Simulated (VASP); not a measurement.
Here is a VASP 6.6.1 calculation.

Contents of INCAR:

```
SYSTEM = Hf2Sc3N
PREC = Accurate
ENCUT = 520
EDIFF = 1E-6
ISMEAR = 0
SIGMA = 0.1
LREAL = .False.
LASPH = .True.
NELM = 60
ALGO = Fast
ISIF = 2
LWAVE = .False.
LCHARG = .True.
GGA = PE
LELF = .True.
LVHAR = .True.
NBANDS = 38
```

File KPOINTS:

```
Automatic mesh
0
Gamma
  4 4 4
  0 0 0
```

The input POSCAR:

```
Hf2Sc3N
1.0
    4.2940170000      0.0000000000      0.0000000000
    0.0000000000      4.2940170000      0.0000000000
    0.0000000000      0.0000000000      6.0069631500
Hf Sc N
2 3 1
Direct
    0.0000000000      0.0000000000      0.9039887000
    0.5000000000      0.5000000000      0.4745441400
    0.5000000000      0.0000000000      0.0944456500
    0.0000000000      0.5000000000      0.0944456500
    0.0000000000      0.0000000000      0.3056008900
    0.0000000000      0.0000000000      0.5677743900
```

Potentials or basis: VASP PAW PBE potentials, release 64 (Hf_pv, Sc_sv, N).

The run is started by

```sh
$ cat potpaw_PBE.64/Hf_pv/POTCAR potpaw_PBE.64/Sc_sv/POTCAR potpaw_PBE.64/N/POTCAR > POTCAR
$ mpirun -np 1 vasp_std > vasp.out
```

Problem. Estimate the largest force.

Solution. 12.689 eV/Å.

Problem. What does it give for the pressure?

Solution. 33.0 GPa.

Forces on the atoms (eV/Å):
```
Hf   0.000  0.000 -7.304
Hf   0.000  0.000  2.427
Sc   0.000  0.000 -0.253
Sc   0.000  0.000 -0.253
Sc   0.000  0.000 -7.307
N    0.000  0.000 12.689
```

Caveat: the k points lie up to 0.37 Å⁻¹ apart; forces of over 1 eV/Å act on the atoms, so gaps and moduli don't describe the material at rest.

Run time: the PBE single point behind this (6 atoms in its input) took 3.3 min on one MPI rank of virtual AMD Turin. The host was shared with other jobs, which can slow a run.
